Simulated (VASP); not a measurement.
**Li2ScS2: single point with PBE**

Crystal: Li2ScS2.

```
Li Sc S
1.0
     3.97846    0.00000    0.00000
     0.00000    6.81651    0.00000
     0.00000    0.00000    7.78658
Li Sc S
4 2 4
Direct
  0.50000 0.50110 0.25000
  0.50000 0.49890 0.75000
  0.50000 0.01658 0.25000
  0.50000 0.98342 0.75000
  0.99776 0.00000 0.00000
  0.00224 0.00000 0.50000
  0.49833 0.75850 0.00171
  0.50167 0.24150 0.50171
  0.50167 0.75850 0.49829
  0.49833 0.24150 0.99829
```

The cell was generated, and may not be a known phase.

```
Program             : VASP 6.6.1
Task                : single point
Functional          : PBE
Potentials or basis : VASP PAW PBE potentials, release 64 (Li_sv, Sc_sv, S)
Cutoff              : 520 eV
k mesh              : 4 × 3 × 3
Occupations         : gaussian, width 0.2 eV
Spin                : no spin polarisation
```

* Largest force: 0.047 eV/Å
* Band gap on the k mesh: 0.15 eV

Forces on the atoms (eV/Å):
```
Li   0.000  0.007  0.000
Li   0.000 -0.007  0.000
Li   0.000 -0.047  0.000
Li   0.000  0.047  0.000
Sc   0.042  0.000  0.000
Sc  -0.042  0.000  0.000
S   -0.002  0.016  0.022
S    0.002 -0.016  0.022
S    0.002  0.016 -0.022
S   -0.002 -0.016 -0.022
```

Levels at points of the mesh, in eV from the valence-band top:
| k point | band 27 | band 28 | band 29 | band 30 | band 31 | band 32 |
| --- | --- | --- | --- | --- | --- | --- |
| (0.00, 0.00, 0.00) | -0.96 | -0.76 | -0.62 | 0.72 | 1.45 | 1.50 |
| (0.50, 0.00, 0.00) | -1.35 | -1.22 | -0.50 | 0.38 | 0.85 | 1.40 |

Wall time 110 s on 1 thread of Intel(R) Xeon(R) Platinum 8488C (Sapphire Rapids), on a shared host, peak memory 0.33 GiB.

 A k mesh can miss the band edges.
